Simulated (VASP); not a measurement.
Write the native input for VASP 6.6.1 that does the following.

| Property | Result |
| --- | --- |
| Task | single point |
| Functional | PBE |
| Potentials or basis | VASP PAW PBE potentials, release 64 (F, La, S) |
| Cutoff | 600 eV |
| k mesh | 9 × 9 × 5 |
| Occupations | fermi-dirac, width 0.0138 eV |
| Spin | no spin polarisation |
| Dipole correction | no |
| Further INCAR settings | ALGO = Normal; EDIFF = 1e-06; NBANDS = 29 |

The structure of La2SF2 lies in POSCAR:

```
La2SF2
1.0
    4.1811660000      0.0000000000      0.0000000000
   -2.0905830000      3.6210000000      0.0000000000
    0.0000000000      0.0000000000      7.1655010000
F La S
2 2 1
Direct
    0.6667000000      0.3333000000      0.6287000000
    0.3333000000      0.6667000000      0.3713000000
    0.6666700000      0.3333300000      0.2792900000
    0.3333300000      0.6666700000      0.7207100000
    0.0000000000      0.0000000000      0.0000000000
```

The input as run:

INCAR

```
SYSTEM = La2SF2
PREC = Accurate
ENCUT = 600
EDIFF = 1E-6
ISMEAR = -1
SIGMA = 0.0138
LREAL = .False.
LASPH = .True.
NELM = 200
ALGO = Normal
ISIF = 2
LWAVE = .False.
LCHARG = .False.
GGA = PE
NBANDS = 29
GGA_COMPAT = .False.
LMAXMIX = 6
```

KPOINTS

```
regular mesh
0
Gamma
  9 9 5
  0 0 0
```

Potentials or basis: VASP PAW PBE potentials, release 64 (F, La, S).

Run with:

```sh
$ cat potpaw_PBE.64/F/POTCAR potpaw_PBE.64/La/POTCAR potpaw_PBE.64/S/POTCAR > POTCAR
$ mpirun -np 1 vasp_std > vasp.out
```

It gave:

- Pressure: -2.4 GPa
- Largest force: 0.975 eV/Å
- Band gap on the k mesh: 0.11 eV (least direct gap 0.21 eV)

Caveat: spin-orbit coupling is left out, which moves the levels of the heavy elements.

It took 17 min on 1 thread of Intel Xeon 8259CL, on a shared host, peak memory 0.6 GiB.
